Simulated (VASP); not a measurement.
Runs of VASP 6.6.1 on Rh. The structure is that of space group Fm-3m (No. 225), or close to it. The cells are those of the table. 

| spin | cell | k mesh | gap on the mesh (eV) | pressure (GPa) |
| --- | --- | --- | --- | --- |
| off | a = 2.655 Å, angles 60.0°, 1 atom | 24 × 24 × 24 | none | 0.9 |
| off | a = 2.545 Å, angles 60.0°, 1 atom | 24 × 24 × 24 | none | (a) |
| non-collinear, zero start, SOC | a = 2.655 Å, angles 60.0°, 1 atom | 14 × 14 × 14 | - | 1.3 |
| off | a = 2.690 Å, angles 60.0°, 1 atom | 24 × 24 × 24 | none | -10.4 |
| off | a = 2.619 Å, angles 60.0°, 1 atom | 24 × 24 × 24 | none | (b) |

Alike in all rows: task single point; level LDA; potentials or basis VASP PAW LDA potentials, release 64 (Rh_pv); cutoff (eV) 500; smearing fermi-dirac 0.1 eV.

Q: Estimate the missing entries.

A: (a) 57.2; (b) 15.4.

Caveats: the cell stands under pressure (at least some runs); the cell stands under tension (at least some runs).

A k mesh can miss the band edges, and rows without SOC leave out spin-orbit coupling on Rh.

A gap of «none» marks levels without a gap at the run's occupations.

Wall times: LDA single point with spin-orbit coupling, 58 s; LDA single point (4 runs), 44 s to 1.8 min each. They ran on one MPI rank of Intel Xeon (Emerald Rapids) or Intel Xeon 8481C. The times give a sense of scale, and aren't a controlled comparison. The hosts were shared with other jobs, which can slow a run.
